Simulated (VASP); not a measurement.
Set up this calculation in VASP 6.6.1, as the native input.

```
Task                   : single point
Functional             : revPBE
Dispersion             : D4
Potentials or basis    : VASP PAW PBE potentials, release 64 (Hf_pv, Si, O)
Cutoff                 : 520 eV
k mesh                 : 5 × 5 × 5
Occupations            : fermi-dirac, width 0.05 eV
Spin                   : no spin polarisation
Dipole correction      : no
Further INCAR settings : ALGO = Normal; EDIFF = 1e-07; NBANDS = 50
```

The structure of HfSiO4 lies in POSCAR:

```
HfSiO4
1.0
   -3.2975085161      3.2975085161      3.0025058906
    3.2975085161     -3.2975085161      3.0025058906
    3.2975085161      3.2975085161     -3.0025058906
Hf Si O
2 2 8
Direct
    0.0000000000      0.0000000000      0.0000000000
    0.7500000000      0.2500000000      0.5000000000
    0.5000000000      0.5000000000      0.0000000000
    0.2500000000      0.7500000000      0.5000000000
    0.6802022181      0.4948079245      0.8146057064
    0.2448079245      0.9302022181      0.3146057064
    0.6802022181      0.8655965117      0.1853942936
    0.6155965117      0.9302022181      0.6853942936
    0.0697977819      0.3844034883      0.3146057064
    0.5051920755      0.3197977819      0.1853942936
    0.0697977819      0.7551920755      0.6853942936
    0.1344034883      0.3197977819      0.8146057064
```

One way to write it, as run:

INCAR

```
SYSTEM = HfSiO4
PREC = Accurate
ENCUT = 520
EDIFF = 1E-7
ISMEAR = -1
SIGMA = 0.05
LREAL = .FALSE.
LASPH = .TRUE.
NELM = 80
ALGO = Normal
ISIF = 2
LWAVE = .FALSE.
LCHARG = .FALSE.
GGA = RE
IVDW = 13
NBANDS = 50
```

KPOINTS

```
regular mesh
0
G
  5 5 5
  0 0 0
```

Potentials or basis: VASP PAW PBE potentials, release 64 (Hf_pv, Si, O).

Run with:

```bash
$ cat potpaw_PBE.64/Hf_pv/POTCAR potpaw_PBE.64/Si/POTCAR potpaw_PBE.64/O/POTCAR > POTCAR
$ mpirun -np 1 vasp_std > vasp.out
```

It gave:

```json
{
 "Pressure": "-1.9 GPa",
 "Largest force": "0.158 eV/Å",
 "Band gap on the k mesh": "5.40 eV (least direct gap 5.78 eV)",
 "Dispersion energy per atom": "-0.389 eV"
}
```

Caveat: the PAW data sets were made with another functional, which shifts forces and pressure a little; spin-orbit coupling is left out, which moves the levels of the heavy elements.

Wall time 4.3 min on 1 thread of Oxide Virtual Turin-like Processor, on a shared host, peak memory 0.27 GiB.
